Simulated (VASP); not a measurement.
Here is a VASP 6.6.1 calculation.

File INCAR:

```
SYSTEM = Pd
ALGO = Normal
EDIFF = 1E-6
ENCUT = 500
GGA = CA
GGA_COMPAT = .False.
ISIF = 2
ISMEAR = -1
LASPH = .True.
LCHARG = .False.
LMAXMIX = 4
LORBIT = 11
LORBMOM = .True.
LREAL = .False.
LSORBIT = .True.
LWAVE = .False.
MAGMOM = 0 0 0.5 0 0 -0.5
NBANDS = 32
NELM = 200
PREC = Accurate
SIGMA = 0.05
```

Contents of KPOINTS:

```
k-points
0
Gamma
  11 11 11
  0 0 0
```

POSCAR

```
Pd
1.0
    0.0000000000      2.5375454346      2.5375454346
    2.5375454346      0.0000000000      2.5375454346
    2.5375454346      2.5375454346      0.0000000000
Pd
2
Direct
    0.0000000000      0.0000000000      0.0000000000
    0.5000000000      0.5000000000      0.5000000000
```

Potentials or basis: VASP PAW LDA potentials, release 64 (Pd).

Command:

```console
$ cat potpaw_LDA.64/Pd/POTCAR > POTCAR
$ mpirun -np 1 vasp_ncl > vasp.out
```

Problem. What does it give for the net moment?

Solution. 0.00 μB per cell.

Problem. Predict the pressure.

Solution. 0.1 GPa.

Moments on the atoms (μB; x, y, z):
```
Pd  0.00 0.00 0.00
Pd  0.00 0.00 0.00
```

Run time: the LDA single point with spin-orbit coupling behind this (2 atoms in its input) took 8 min on one MPI rank of virtual AMD Turin. The host was shared, so the time is rough.
